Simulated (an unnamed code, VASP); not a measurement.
## One calculation of LiNbO3, two programs

```xyz
10
Lattice="2.5751 1.4867 4.6218 -2.5751 1.4867 4.6218 0.0000 -2.9735 4.6218" Properties=species:S:1:pos:R:3 pbc="T T T"
Li    0.0000    0.0000    3.8499
Li    0.0000    0.0000   10.7825
Nb    0.0000    0.0000   -0.0606
Nb    0.0000    0.0000    6.8721
O    -0.6592   -1.4402    5.4352
O     1.5768    0.1492    5.4352
O    -0.9176    1.2909    5.4352
O    -1.6575   -0.1958    7.7461
O     0.6592    1.5333    7.7461
O     0.9983   -1.3375    7.7461
```

Alike in both runs: functional PBE; k mesh 7 × 7 × 7; occupations fermi-dirac, width 0.02 eV; no spin polarisation.

The unnamed code relaxed the structure, and its values are those at the end. VASP's run is a single point on that final structure, the one shown.

|  | VASP | unnamed code |
| --- | --- | --- |
| version | VASP 6.6.1 | unnamed code |
| potentials or method | VASP PAW PBE potentials, release 64 (Li_sv, Nb_sv, O) | plane-wave PAW, scalar-relativistic |
| plane-wave cutoff (eV) | 520 | 420 |
| valence electrons in the cell | 68 | 68 |

```tsv
	VASP	unnamed code	unnamed code less VASP
gap on the k mesh at the Fermi level (eV)	3.56	3.57	+0.014
rms of the force components (eV/Å)	0.010	0.006	-0.0040
```

The functional is the same, so the differences come from potentials, cutoffs and numerics. The unnamed code's warnings: stress scf threshold loose.

Noted on VASP's run: the cutoff is under 1.25 times that of the potentials, so the pressure is a little rough.

How long it took:

|  | unnamed code | VASP |
| --- | --- | --- |
| wall time | 23 s | not given |
| run on | 4 threads | 1 core |
| processor | Intel Xeon Platinum 8259CL (Skylake/Cascade Lake) | Intel Xeon Platinum 8559C (Emerald Rapids) |
| launch command | `dft run input.yaml --threads 4 --pin off --max-ram 8192MiB --backend cpu --events-out ev --progress --plain --runs-dir out` | `mpirun -np 1 vasp_std > vasp.out` |

Each run was timed once on a host shared with other jobs, which can slow it. The unnamed code's time covers its whole relaxation, of 5 steps. The unnamed code was a development build.
